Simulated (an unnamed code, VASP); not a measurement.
# One calculation of ZnS, two programs

INCAR

```
SYSTEM = ZnS
PREC = Accurate
ENCUT = 500
EDIFF = 1E-7
ISMEAR = 0
SIGMA = 0.1
LREAL = .FALSE.
LASPH = .TRUE.
NELM = 120
ALGO = Normal
ISIF = 3
LWAVE = .FALSE.
LCHARG = .FALSE.
GGA = PE
IBRION = 2
NSW = 90
EDIFFG = -0.04
GGA_COMPAT = .FALSE.
NELMIN = 4
```

File KPOINTS:

```
Automatic mesh
0
G
  6 6 6
  0 0 0
```

POSCAR

```
ZnS
1.0
    3.4079697000      0.0000000000      0.0000000000
    0.0000000000      3.4079697000      0.0000000000
    0.0000000000      0.0000000000      3.4079697000
Zn S
1 1
Direct
    0.5000000000      0.5000000000      0.5000000000
    0.0000000000      0.0000000000      0.0000000000
```

Input for the unnamed code:

```yaml
crystal:
  lattice:
    - [3.4079697, 0.0, 0.0]
    - [0.0, 3.4079697, 0.0]
    - [0.0, 0.0, 3.4079697]
  atoms:
    - { symbol: Zn, position: [0.5, 0.5, 0.5] }
    - { symbol: S, position: [0.0, 0.0, 0.0] }
basis:
  ecutwfc: 420
kpoints:
  mp_grid: { grid: [6, 6, 6] }
hamiltonian:
  xc: pbe
scf:
  occupations: { method: gaussian, width: 0.1 }
  lower_state_search: "off"
output:
  forces: true
  stress: true
  eigenvalues: true
relax:
  adjacent_minimum: "off"
  f_tol: 0.04
  max_steps: 70
  cell: { stress_tol: 0.4 }
```

Change from the starting cell: species swapped into the LiPb type (Pm-3m, No. 221).

Alike in both runs: task relaxation of cell and atoms; functional PBE; k mesh 6 × 6 × 6; occupations gaussian, width 0.1 eV; no spin polarisation.

|  | VASP | unnamed code |
| --- | --- | --- |
| version | VASP 6.6.1 | unnamed code |
| potentials or method | VASP PAW PBE potentials, release 64 (Zn, S), cutoff 500 eV | scalar-relativistic, plane waves, PAW |
| valence electrons in the cell | 18 | 18 |

The unnamed code gave:

```
gap on the k mesh at the Fermi level, each at its own relaxed structure (eV) : none
relaxed volume (Å³/atom)                                                     : 16.30
relaxed cell length with the largest relative difference (Å)                 : 3.195
```

Task: Estimate VASP's values.

Result: gap on the k mesh at the Fermi level, each at its own relaxed structure (eV): none; relaxed volume (Å³/atom): 16.30; relaxed cell length with the largest relative difference (Å): 3.194.

A gap of «none» marks a metal or a gap that the smearing closes.

Noted on VASP's run: the volume moved by over 15 %.

Cost of the runs:

|  | unnamed code | VASP |
| --- | --- | --- |
| wall time | 4.2 s | not given |
| run on | 1 thread | 1 core |
| processor | Arm Neoverse V1 | Intel Xeon Platinum 8488C (Sapphire Rapids) |
| launch command | `dft run input.yaml --threads 1 --pin off --max-ram 2560MiB --backend cpu --events-out ev --progress --plain --runs-dir out` | `mpirun -np 1 vasp_std > vasp.out` |

Each time is that of a single run on a shared host, so it is rough. The unnamed code's time covers its whole relaxation, of 5 steps. The unnamed code was a development build. These times show the scale of the cost.
